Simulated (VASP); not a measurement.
Set up this calculation in VASP 6.6.1, as the native input.

```yaml
Task: single point
Functional: HSE06
Potentials_or_basis: VASP PAW PBE potentials, release 64 (S, Mo_sv)
Cutoff: 400 eV
k_mesh: 6 × 6 × 1
Occupations: gaussian, width 0.04 eV
Spin: no spin polarisation
Dipole_correction: yes
Grid_for_exact_exchange_PRECFOCK: Normal
Further_INCAR_settings: ALGO = Normal; EDIFF = 1e-06; NBANDS = 20
Share_of_exact_exchange: 0.25
Screening_parameter: 0.2079 1/Å
```

The system is MoS2, a slab with vacuum.

```
CELL_PARAMETERS angstrom
3.15732 0.00000 0.00000
-1.57866 2.73432 0.00000
0.00000 0.00000 24.52000
ATOMIC_POSITIONS crystal
S 0.66667 0.33333 0.31313
S 0.66667 0.33333 0.43954
Mo 0.33333 0.66667 0.37633
```

These files were run (other wordings do the same):

POSCAR

```
MoS2
1.0
    3.1573225938      0.0000000000      0.0000000000
   -1.5786612969      2.7343215741      0.0000000000
    0.0000000000      0.0000000000     24.5200000000
S Mo
2 1
Direct
    0.6666666667      0.3333333333      0.3131318488
    0.6666666667      0.3333333333      0.4395372751
    0.3333333333      0.6666666667      0.3763278058
```

INCAR.step1

```
  PREC = Accurate
  ENCUT = 400
  EDIFF = 1E-5
  ISMEAR = 0
  SIGMA = 0.04
  LREAL = F
  LASPH = T
  NELM = 120
  ALGO = Normal
  ISIF = 2
  LWAVE = T
  LCHARG = F
  LDIPOL = T
  IDIPOL = 3
  DIPOL = 0.5 0.5 0.376
  GGA = PE
  NBANDS = 20
  GGA_COMPAT = F
  NELMDL = -8
```

INCAR.step2

```
  PREC = Accurate
  ENCUT = 400
  EDIFF = 1E-6
  ISMEAR = 0
  SIGMA = 0.04
  LREAL = F
  LASPH = T
  NELM = 120
  ALGO = Normal
  ISIF = 2
  LWAVE = F
  LCHARG = F
  LDIPOL = T
  IDIPOL = 3
  DIPOL = 0.5 0.5 0.376
  GGA = PE
  LHFCALC = T
  HFSCREEN = 0.2079
  PRECFOCK = Normal
  ISTART = 1
  NBANDS = 20
  GGA_COMPAT = F
```

KPOINTS

```
regular mesh
0
Gamma
  6 6 1
```

Potentials or basis: VASP PAW PBE potentials, release 64 (S, Mo_sv).

The run is started by

```bash
$ cat potpaw_PBE.64/S/POTCAR potpaw_PBE.64/Mo_sv/POTCAR > POTCAR
$ cp INCAR.step1 INCAR
$ mpirun -np 1 vasp_std > vasp.out
$ cp INCAR.step2 INCAR
$ mpirun -np 1 vasp_std > vasp.out
```

Results of the run:

| Quantity | Value |
| --- | --- |
| Largest force | 0.119 eV/Å |
| Band gap on the k mesh | 2.21 eV |

Caveat: the PAW data sets were made with another functional, which shifts forces and pressure a little.

Wall time 20 min on 1 thread of AMD EPYC 7R43 64-Core Processor (Zen 3), on a shared host, peak memory 0.38 GiB.
